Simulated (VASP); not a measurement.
A run of VASP 6.6.1 is set up as follows.

The input INCAR:

```
ALGO = Normal ; EDIFF = 1E-6
ENCUT = 500 ; GGA = PE
GGA_COMPAT = F ; ISIF = 2
ISMEAR = 0 ; LASPH = T
LCHARG = F ; LMAXMIX = 6
LREAL = F ; LWAVE = F
NBANDS = 19 ; NELM = 200
PREC = Accurate ; SIGMA = 0.2
```

File KPOINTS:

```
k-points
0
Gamma
  6 4 4
```

Contents of POSCAR:

```
DyAgH2
1.0
    3.2395902115      0.0000000000      0.0000000000
    0.0000000000      3.4129952114      0.0000000000
    0.0000000000      0.0000000000      5.3460359280
Dy Ag H
1 1 2
Direct
    0.0000000000      0.0000000000      0.8263556072
    0.0000000000      0.5000000000      0.3360867266
    0.5000000000      0.0000000000      0.0597132481
    0.5000000000      0.5000000000      0.7778444181
```

Potentials or basis: VASP PAW PBE potentials, release 64 (Dy_3, Ag, H), 4f in core.

Run with:

```sh
$ cat potpaw_PBE.64/Dy_3/POTCAR potpaw_PBE.64/Ag/POTCAR potpaw_PBE.64/H/POTCAR > POTCAR
$ mpirun -np 1 vasp_std > vasp.out
```

(1) Estimate the band gap on the k mesh.

(2) Predict the pressure.

(3) Estimate the largest force.

Answers

(1) zero (bands 11 and 12 overlap by 0.92 eV).

(2) 0.3 GPa.

(3) 0.113 eV/Å.

Caveat: the k points lie up to 0.46 Å⁻¹ apart, too coarse for converged energies and pressures of a metal; spin-orbit coupling is left out, which moves the levels of the heavy elements; the 4f electrons are frozen in the core, so they carry no moment and show no levels.

Timing: the PBE single point behind this (4 atoms in its input) took 48 s (wall time) on one MPI rank of Intel Xeon 8259CL. The host was shared, so the time is rough.
